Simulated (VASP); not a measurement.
# WC (P-6m2) in VASP: notebook

WC is run at these levels: PBEsol; tasks: single point.

Everything below comes from runs of VASP 6.6.1. Logs are shortened: lines on timing, memory, paths and dates and some standing lists are left out, and cuts for length are marked.

**1. The cell of the first run**

The structure is hexagonal, space group P-6m2 (No. 187). Conventional cell: a = 2.894 Å, b = 2.894 Å, c = 2.824 Å, α = 90.00°, β = 90.00°, γ = 120.00°. Within 2.9 Å of W (site symmetry -6m2) lie 6 C at 2.19 Å and 8 W at 2.82 to 2.89 Å. Within 2.9 Å of C (site symmetry -6m2) lie 6 W at 2.19 Å and 8 C at 2.82 to 2.89 Å.

**2. Single point, PBEsol**

INCAR

```
  PREC = Accurate
  ENCUT = 520
  EDIFF = 1E-6
  ISMEAR = -1
  SIGMA = 0.08
  LREAL = F
  LASPH = T
  NELM = 60
  ALGO = Normal
  ISIF = 2
  LWAVE = F
  LCHARG = F
  GGA = PS
  NBANDS = 16
```

KPOINTS

```
Automatic mesh
0
Gamma
  18 18 16
```

POSCAR

```
WC
1.0
    2.8936798996      0.0000000000      0.0000000000
   -1.4468399498      2.5060003035      0.0000000000
    0.0000000000      0.0000000000      2.8235068863
W C
1 1
Direct
    0.0000000000      0.0000000000      0.0000000000
    0.6666666667      0.3333333333      0.5000000000
```

Potentials or basis: VASP PAW PBE potentials, release 64 (W_sv, C).

On the command line:

```
$ cat potpaw_PBE.64/W_sv/POTCAR potpaw_PBE.64/C/POTCAR > POTCAR
$ mpirun -np 1 vasp_std > vasp.out
```

OUTCAR:

```text
PREC = Accurate
   ENCUT = 520
   EDIFF = 1E-6
   ISMEAR = -1
   LREAL = F
   LASPH = T
   NELM = 60
   ISIF = 2
   GGA = PS

 ion  position               nearest neighbor table
   1  0.000  0.000  0.000-   2 2.19   2 2.19   2 2.19   2 2.19   2 2.19   2 2.19
   2  0.667  0.333  0.500-   1 2.19   1 2.19   1 2.19   1 2.19   1 2.19   1 2.19

  LATTYP: Found a hexagonal cell.
 ALAT       =     2.8936798996
 C/A-ratio  =     0.9757495591

  Lattice vectors:

 A1 = (   2.8936798996,   0.0000000000,   0.0000000000)
 A2 = (  -1.4468399498,   2.5060003035,   0.0000000000)
 A3 = (   0.0000000000,   0.0000000000,   2.8235068863)

Analysis of symmetry for initial positions (statically):
=====================================================================
 Subroutine PRICEL returns:
 Original cell was already a primitive cell.

 Routine SETGRP: Setting up the symmetry group for a
 hexagonal supercell.

 Subroutine GETGRP returns: Found 12 space group operations
 (whereof 12 operations were pure point group operations)
 out of a pool of 24 trial point group operations.

The static configuration has the point symmetry D_3h.

Analysis of symmetry for dynamics (positions and initial velocities):
=====================================================================
 Subroutine PRICEL returns:
 Original cell was already a primitive cell.

 Routine SETGRP: Setting up the symmetry group for a
 hexagonal supercell.

 Subroutine GETGRP returns: Found 12 space group operations
 (whereof 12 operations were pure point group operations)
 out of a pool of 24 trial point group operations.

The dynamic configuration has the point symmetry D_3h.

 Subroutine INISYM returns: Found 12 space group operations
 (whereof 12 operations are pure point group operations),
 and found     1 'primitive' translations

----------------------------------------------------------------------------------------

                                     Primitive cell

  volume of cell :      20.4748

  direct lattice vectors                    reciprocal lattice vectors
     2.893679900  0.000000000  0.000000000     0.345580726  0.199521125  0.000000000
    -1.446839950  2.506000304  0.000000000     0.000000000  0.399042250  0.000000000
     0.000000000  0.000000000  2.823506886     0.000000000  0.000000000  0.354169492

  length of vectors
     2.893679900  2.893679900  2.823506886     0.399042250  0.399042250  0.354169492

  position of ions in fractional coordinates (direct lattice)
     0.000000000  0.000000000  0.000000000
     0.666666667  0.333333333  0.500000000

  ion indices of the primitive-cell ions
   primitive index   ion index
                 1           1
                 2           2

----------------------------------------------------------------------------------------

 KPOINTS: Automatic mesh

Automatic generation of k-mesh.
 Grid dimensions read from file:
 generate k-points for:   18   18   16

 Generating k-lattice:

  Cartesian coordinates                     Fractional coordinates (reciprocal lattice)
     0.019198929  0.011084507  0.000000000     0.055555556  0.000000000  0.000000000
     0.000000000  0.022169014  0.000000000     0.000000000  0.055555556  0.000000000
     0.000000000  0.000000000  0.022135593     0.000000000  0.000000000  0.062500000

  Length of vectors
     0.022169014  0.022169014  0.022135593

  Shift w.r.t. Gamma in fractional coordinates (k-lattice)
     0.000000000  0.000000000  0.000000000

 Subroutine IBZKPT returns following result:
 ===========================================

 Found    333 irreducible k-points:

 Following reciprocal coordinates:
            Coordinates               Weight
  0.000000  0.000000  0.000000      1.000000
  0.055556  0.000000  0.000000      6.000000
  0.111111  0.000000  0.000000      6.000000
  0.166667  0.000000  0.000000      6.000000
  0.222222  0.000000  0.000000      6.000000
  0.277778  0.000000  0.000000      6.000000
[... 16 lines left out ...]
  0.333333  0.111111  0.000000     12.000000
  0.388889  0.111111  0.000000     12.000000
 [... further k-points ...]
   k-points           NKPTS =    333   k-points in BZ     NKDIM =    333   number of bands    NBANDS=     16
   number of dos      NEDOS =    301   number of ions     NIONS =      2
   total plane-waves  NPLWV =  13824
   dimension x,y,z NGX =    24 NGY =   24 NGZ =   24
   dimension x,y,z NGXF=    48 NGYF=   48 NGZF=   48
   ions per type =               1   1
   NGX,Y,Z   is equivalent  to a cutoff of  13.79, 13.79, 14.13 a.u.
   NGXF,Y,Z  is equivalent  to a cutoff of  27.58, 27.58, 28.26 a.u.
 SYSTEM =  unknown system
   PREC   = accura    normal or accurate (medium, high low for compatibility)
   ISTART =      0    job   : 0-new  1-cont  2-samecut
   ICHARG =      2    charge: 1-file 2-atom 10-const
   ISPIN  =      1    spin polarized calculation?
   LNONCOLLINEAR =      F non collinear calculations
   LSORBIT =      F    spin-orbit coupling
   LASPH  =      T    aspherical Exc in radial PAW
   ENCUT  =  520.0 eV  38.22 Ry    6.18 a.u.   5.38  5.38  5.25*2*pi/ulx,y,z
   NELM   =     60;   NELMIN=  2; NELMDL= -5     # of ELM steps
   EDIFF  = 0.1E-05   stopping-criterion for ELM
   LREAL  =      F    real-space projection
   EDIFFG = 0.1E-04   stopping-criterion for IOM
   NSW    =      0    number of steps for IOM
   IBRION =     -1    ionic relax: 0-MD 1-quasi-New 2-CG
   NFREE  =      0    steps in history (QN), initial steepest desc. (CG)
   ISIF   =      2    stress and relaxation
   ISYM   =      2    0-nonsym 1-usesym 2-fastsym
   POTIM  = 0.5000    time-step for ionic-motion
   TEBEG  =    0.0;   TEEND  =   0.0 temperature during run
   PSTRESS=    0.0 pullay stress
   NELECT =      18.0000    total number of electrons
   NUPDOWN=      -1.0000    fix difference up-down
   EMIN   =  10.00;   EMAX   =-10.00  energy-range for DOS
   EFERMI =   0.00;   METHOD = LEGACY
   ISMEAR =    -1;   SIGMA  =   0.08  broadening in eV -4-tet -1-fermi 0-gaus
   EFERMI_NEDOS =   21; number of points for ismear=-14 and -15
   IALGO  =     38    algorithm
   IMIX   =      4    mixing-type and parameters
     AMIX     =   0.40;   BMIX     =  1.00
     AMIX_MAG =   1.60;   BMIX_MAG =  1.00
  volume/ion in A,a.u.               =      10.24        69.09
  Fermi-wavevector in a.u.,A,eV,Ry     =   1.568287  2.963633 33.463853  2.459524
  Thomas-Fermi vector in A             =   2.670341
   LORBIT       =      0    0 simple, 1 ext, 2 COOP (PROOUT), +10 PAW based schemes
   GGA     = PS    functional components
   LHFCALC =     F    Hartree Fock is set to
   AEXX    =    0.0000 exact exchange contribution
   IVDW    =     0    specifies the selected vdW correction
   LEPSILON=     F    determine dielectric tensor
   LRPA    =     F    only Hartree local field effects (RPA)
 non-spin polarized calculation
  energy-cutoff  :      520.00
  volume of cell :       20.47
 maximum number of plane-waves:       580
 NGX is ok and might be reduce to    24

 number of electron      18.0000001 magnetization

 Free energy of the ion-electron system (eV)
  ---------------------------------------------------
  ext. energy  EPLUGINS =         0.00000000
  ---------------------------------------------------
  free energy    TOTEN  =       -23.90120213 eV

  energy without entropy =      -23.89471040  energy(sigma->0) =      -23.89795627

 E-fermi :  11.1332     XC(G=0): -14.0024

 val. band max:       11.1257722230   @ k =   0.3333   0.3333   0.0625
 cond. band min:      11.1522696498   @ k =   0.4444   0.0000   0.5000
 fundamental gap:      0.0264974268
 Fermi energy:        11.1331940503

 k-point     1 :       0.0000    0.0000    0.0000
  band No.  band energies     occupation
      1     -62.7802      2.00000
      2     -26.7669      2.00000
      3     -26.6591      2.00000
      4     -26.6591      2.00000
      5      -3.4065      2.00000
      6       6.7175      2.00000
[... 8 lines left out ...]
     15      25.5650      0.00000
     16      27.9515      0.00000

 k-point     2 :       0.0556    0.0000    0.0000
  band No.  band energies     occupation
      1     -62.7783      2.00000
      2     -26.7634      2.00000
      3     -26.6866      2.00000
      4     -26.6653      2.00000
      5      -3.3228      2.00000
      6       6.7492      2.00000
[... 8 lines left out ...]
     15      25.3664      0.00000
     16      28.1272      0.00000

 k-point     3 :       0.1111    0.0000    0.0000
  band No.  band energies     occupation
      1     -62.7729      2.00000
      2     -26.7652      2.00000
      3     -26.7532      2.00000
      4     -26.6831      2.00000
      5      -3.0784      2.00000
      6       6.7278      2.00000
[... 8 lines left out ...]
     15      25.0375      0.00000
     16      28.6337      0.00000

 k-point     4 :       0.1667    0.0000    0.0000
  band No.  band energies     occupation
      1     -62.7646      2.00000
      2     -26.8839      2.00000
      3     -26.7376      2.00000
      4     -26.7102      2.00000
      5      -2.6927      2.00000
      6       6.3616      2.00000
[... 8 lines left out ...]
     15      24.8596      0.00000
     16      29.4146      0.00000
[... 324 lines left out ...]
 k-point    22 :       0.2778    0.1111    0.0000
  band No.  band energies     occupation
      1     -62.7307      2.00000
      2     -27.3089      2.00000
      3     -26.8625      2.00000
      4     -26.6732      2.00000
      5      -0.8594      2.00000
      6       4.7466      2.00000
[... 8 lines left out ...]
     15      26.3675      0.00000
     16      27.8484      0.00000

 k-point    23 :       0.3333    0.1111    0.0000
  band No.  band energies     occupation
      1     -62.7228      2.00000
      2     -27.4037      2.00000
      3     -26.8964      2.00000
      4     -26.6583      2.00000
      5      -0.3347      2.00000
      6       4.4062      2.00000
[... 8 lines left out ...]
     15      25.9226      0.00000
     16      28.0720      0.00000

 k-point    24 :       0.3889    0.1111    0.0000
  band No.  band energies     occupation
      1     -62.7177      2.00000
      2     -27.4649      2.00000
      3     -26.9185      2.00000
      4     -26.6486      2.00000
      5       0.0484      2.00000
      6       4.1803      2.00000
[... 8 lines left out ...]
     15      25.0659      0.00000
     16      28.7880      0.00000

 [... further k-points ...]
[... 5 lines left out ...]
  --------------------------------------------------------------------------------------
  -------------------------------------------------------------------------------------
  Total        0.4063313      0.4063313      0.4509158      0.0000000      0.0000000      0.0000000
  in kB       31.7958468     31.7958468     35.2846339      0.0000000      0.0000000      0.0000000
  external PRESSURE =      32.9587758 kB  Pullay stress =       0.0000000 kB

 VOLUME and BASIS-vectors are now :
 -----------------------------------------------------------------------------
  energy-cutoff  :      520.00
  volume of cell :       20.47
      direct lattice vectors                 reciprocal lattice vectors
     2.893679900  0.000000000  0.000000000     0.345580726  0.199521125  0.000000000
    -1.446839950  2.506000304  0.000000000     0.000000000  0.399042250  0.000000000
     0.000000000  0.000000000  2.823506886     0.000000000  0.000000000  0.354169492

 POSITION                                       TOTAL-FORCE (eV/Angst)
 -----------------------------------------------------------------------------------
      0.00000      0.00000      0.00000         0.000000      0.000000      0.000000
      1.44684      0.83533      1.41175        -0.000000      0.000000      0.000000
 -----------------------------------------------------------------------------------
    total drift:                                0.000000     -0.000000      0.000000

  FREE ENERGIE OF THE ION-ELECTRON SYSTEM (eV)
  ---------------------------------------------------
  free  energy   TOTEN  =       -23.9012021292 eV

  energy  without entropy=      -23.8947104028  energy(sigma->0) =      -23.89795627
```

Run time: 73 s. Hardware: 1 thread of AMD EPYC 7R13 (Zen 3), shared host; peak memory 0.2 GiB.

What came out:

```yaml
Free_energy: -23.9012 eV
Pressure: 3.3 GPa
Band_gap_on_the_k_mesh: zero (bands 9 and 10 overlap by 1.25 eV)
```

Levels at points of the mesh, in eV from the Fermi level:
```tsv
k point	band 5	band 6	band 7	band 8	band 9	band 10	band 11	band 12	band 13	band 14
(0.00, 0.00, 0.00)	-14.54	-4.42	-3.40	-3.40	0.11	3.28	3.28	5.72	5.72	6.49
(0.50, 0.00, 0.00)	-11.12	-7.11	-3.68	-3.66	-0.45	2.37	4.61	4.99	6.95	9.78
(0.00, 0.00, 0.50)	-10.38	-8.77	-2.05	-2.05	-0.62	-0.62	3.75	4.56	4.56	10.04
(0.50, 0.00, 0.50)	-11.35	-6.56	-4.40	-4.22	0.31	4.52	5.42	6.78	9.35	10.30
```

Caveat: the cell stands under pressure; the PAW data sets were made with another functional, which shifts forces and pressure a little; spin-orbit coupling is left out, which moves the levels of the heavy elements.

**3. Single point, PBEsol**

This run uses another cell than the first one, of 10.19 Å³/atom.

INCAR

```
PREC     = Accurate       # precision mode
ENCUT    = 520            # plane-wave cutoff, eV
EDIFF    = 1E-6           # SCF threshold, eV
ISMEAR   = -1             # smearing method
SIGMA    = 0.08           # smearing width, eV
LREAL    = False          # projectors in reciprocal space
LASPH    = True           # aspherical terms in the spheres
NELM     = 80             # most SCF steps
ALGO     = Normal         # electronic algorithm
ISIF     = 2              # what is computed and relaxed
LWAVE    = False          # write WAVECAR
LCHARG   = False          # write CHGCAR
GGA      = PS             # functional
NBANDS   = 16             # bands
```

KPOINTS

```
regular mesh
0
Gamma
  18 18 16
```

POSCAR

```
WC
1.0
    2.8887019347      0.0000000000      0.0000000000
   -1.4443509674      2.5016892594      0.0000000000
    0.0000000000      0.0000000000      2.8198195257
W C
1 1
Direct
    0.0000000000      0.0000000000      0.0000000000
    0.6666666667      0.3333333333      0.5000000000
```

Potentials or basis: VASP PAW PBE potentials, release 64 (W_sv, C).

On the command line:

```
$ cat potpaw_PBE.64/W_sv/POTCAR potpaw_PBE.64/C/POTCAR > POTCAR
$ mpirun -np 1 vasp_std > vasp.out
```

OUTCAR:

```text
PREC = Accurate
   ENCUT = 520
   EDIFF = 1E-6
   ISMEAR = -1
   LREAL = False
   LASPH = True
   NELM = 80
   ISIF = 2
   GGA = PS

 ion  position               nearest neighbor table
   1  0.000  0.000  0.000-   2 2.18   2 2.18   2 2.18   2 2.18   2 2.18   2 2.18
   2  0.667  0.333  0.500-   1 2.18   1 2.18   1 2.18   1 2.18   1 2.18   1 2.18

  LATTYP: Found a hexagonal cell.
 ALAT       =     2.8887019347
 C/A-ratio  =     0.9761545460

  Lattice vectors:

 A1 = (   2.8887019347,   0.0000000000,   0.0000000000)
 A2 = (  -1.4443509674,   2.5016892594,   0.0000000000)
 A3 = (   0.0000000000,   0.0000000000,   2.8198195257)

Analysis of symmetry for initial positions (statically):
=====================================================================
 Subroutine PRICEL returns:
 Original cell was already a primitive cell.

 Routine SETGRP: Setting up the symmetry group for a
 hexagonal supercell.

 Subroutine GETGRP returns: Found 12 space group operations
 (whereof 12 operations were pure point group operations)
 out of a pool of 24 trial point group operations.

[... 155 lines left out ...]
  ---------------------------------------------------
  ext. energy  EPLUGINS =         0.00000000
  ---------------------------------------------------
  free energy    TOTEN  =       -23.89854049 eV

  energy without entropy =      -23.89208727  energy(sigma->0) =      -23.89531388

 E-fermi :  11.2025     XC(G=0): -14.0289

 val. band max:       11.1895990779   @ k =   0.3333   0.3333   0.0625
 cond. band min:      11.2245393927   @ k =   0.3333   0.2222   0.0000
 fundamental gap:      0.0349403148
 Fermi energy:        11.2025430316

 k-point     1 :       0.0000    0.0000    0.0000
  band No.  band energies     occupation
      1     -62.7014      2.00000
      2     -26.6891      2.00000
      3     -26.5780      2.00000
      4     -26.5780      2.00000
      5      -3.3743      2.00000
      6       6.7579      2.00000
[... 433 lines left out ...]
      3     -26.8421      2.00000
      4     -26.5683      2.00000
      5       0.0987      2.00000
      6       4.2265      2.00000
[... 8 lines left out ...]
     15      25.1988      0.00000
     16      28.9207      0.00000

 [... further k-points ...]
[... 5 lines left out ...]
  --------------------------------------------------------------------------------------
  -------------------------------------------------------------------------------------
  Total        0.6608523      0.6608523      0.7061136     -0.0000000      0.0000000      0.0000000
  in kB       51.9586170     51.9586170     55.5172217     -0.0000000      0.0000000      0.0000000
  external PRESSURE =      53.1448186 kB  Pullay stress =       0.0000000 kB

 VOLUME and BASIS-vectors are now :
 -----------------------------------------------------------------------------
  energy-cutoff  :      520.00
  volume of cell :       20.38
      direct lattice vectors                 reciprocal lattice vectors
     2.888701935  0.000000000  0.000000000     0.346176249  0.199864951  0.000000000
    -1.444350967  2.501689259  0.000000000     0.000000000  0.399729901  0.000000000
     0.000000000  0.000000000  2.819819526     0.000000000  0.000000000  0.354632625

 POSITION                                       TOTAL-FORCE (eV/Angst)
 -----------------------------------------------------------------------------------
      0.00000      0.00000      0.00000        -0.000000      0.000000      0.000000
      1.44435      0.83390      1.40991         0.000000      0.000000      0.000000
 -----------------------------------------------------------------------------------
    total drift:                                0.000000     -0.000000      0.000000

  FREE ENERGIE OF THE ION-ELECTRON SYSTEM (eV)
  ---------------------------------------------------
  free  energy   TOTEN  =       -23.8985404947 eV

  energy  without entropy=      -23.8920872662  energy(sigma->0) =      -23.89531388
```

OSZICAR:

```text
N       E                     dE             d eps       ncg     rms          rms(c)
DAV:   1     0.109086328474E+03    0.10909E+03   -0.93697E+03 10680   0.126E+03
DAV:   2    -0.235804971943E+02   -0.13267E+03   -0.12828E+03 12688   0.338E+02
DAV:   3    -0.267839476133E+02   -0.32035E+01   -0.31931E+01 11832   0.498E+01
DAV:   4    -0.268001647572E+02   -0.16217E-01   -0.16216E-01 13920   0.400E+00
DAV:   5    -0.268002803818E+02   -0.11562E-03   -0.11563E-03 11816   0.320E-01    0.343E+01
DAV:   6    -0.239942346673E+02    0.28060E+01   -0.52476E+00 12992   0.249E+01    0.968E+00
DAV:   7    -0.239316935312E+02    0.62541E-01   -0.36090E-01 11192   0.466E+00    0.652E+00
DAV:   8    -0.238994920362E+02    0.32201E-01   -0.58705E-02 12120   0.196E+00    0.921E-01
DAV:   9    -0.238986834609E+02    0.80858E-03   -0.24277E-03 11888   0.376E-01    0.113E-01
DAV:  10    -0.238985412284E+02    0.14223E-03   -0.26039E-04 13128   0.193E-01    0.455E-02
DAV:  11    -0.238985411445E+02    0.83912E-07   -0.11935E-05 11976   0.331E-02    0.799E-03
DAV:  12    -0.238985404947E+02    0.64979E-06   -0.19776E-06  9848   0.114E-02
   1 F= -.23898540E+02 E0= -.23895314E+02  d E =-.645323E-02
```

It took 68 s on 1 thread of AMD EPYC 7R13 (Zen 3), shared host; peak memory 0.2 GiB.

Results:

- Free energy: -23.8985 eV
- Pressure: 5.3 GPa
- Band gap on the k mesh: zero (bands 9 and 10 overlap by 1.26 eV)

Caveat: the cell stands under pressure; the PAW data sets were made with another functional, which shifts forces and pressure a little; spin-orbit coupling is left out, which moves the levels of the heavy elements.

The gap in the log of VASP goes by the Fermi energy; the results here count the filled bands.